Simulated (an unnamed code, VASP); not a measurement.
# BaTiO3 in VASP and in the unnamed code

```xyz
5
Lattice="2.8367 1.6378 2.3277 -2.8367 1.6378 2.3277 0.0000 -3.2755 2.3277" Properties=species:S:1:pos:R:3 pbc="T T T"
Ba    0.0000    0.0000    0.0192
Ti    0.0000    0.0000    3.5988
O     0.0000   -1.6129    4.5636
O    -1.3968    0.8064    4.5636
O     1.3968    0.8064    4.5636
```

Alike in both runs: functional PBE; dispersion D3(BJ); k mesh 6 × 6 × 6; occupations gaussian, width 0.02 eV; no spin polarisation.

The unnamed code relaxed the structure, and its values are those at the end. VASP's run is a single point on that final structure, the one shown.

|  | VASP | unnamed code |
| --- | --- | --- |
| version | VASP 6.6.1 | unnamed code |
| potentials or method | VASP PAW PBE potentials, release 64 (Ba_sv, Ti_sv, O_h) | scalar-relativistic, plane waves, PAW |
| plane-wave cutoff (eV) | 1340 | 420 |
| valence electrons in the cell | 40 | 40 |

|  | VASP | unnamed code | unnamed code less VASP |
| --- | --- | --- | --- |
| gap on the k mesh at the Fermi level (eV) | 2.40 | 2.44 | +0.048 |
| least direct gap on the mesh (eV) | 2.82 | 2.83 | +0.010 |
| pressure (GPa) | 1.5 | 0.0 | -1.55 |
| rms of the force components (eV/Å) | 0.019 | 0.000 | -0.0187 |

Neither program's run includes spin-orbit coupling.

Run times:

|  | VASP | unnamed code |
| --- | --- | --- |
| wall time | not given | 89 s |
| run on | 1 core | 1 thread |
| processor | Intel Xeon Platinum 8259CL (Skylake/Cascade Lake) | Arm Neoverse V1 |
| launch command | `mpirun -np 1 vasp_std > vasp.out` | `dft run input.yaml --threads 1 --pin off --max-ram 2560MiB --backend cpu --events-out ev --progress --plain --runs-dir out` |

Each time is that of a single run on a host shared with other jobs, which can slow it. The unnamed code's time covers its whole relaxation, of 11 steps. The unnamed code was a development build.
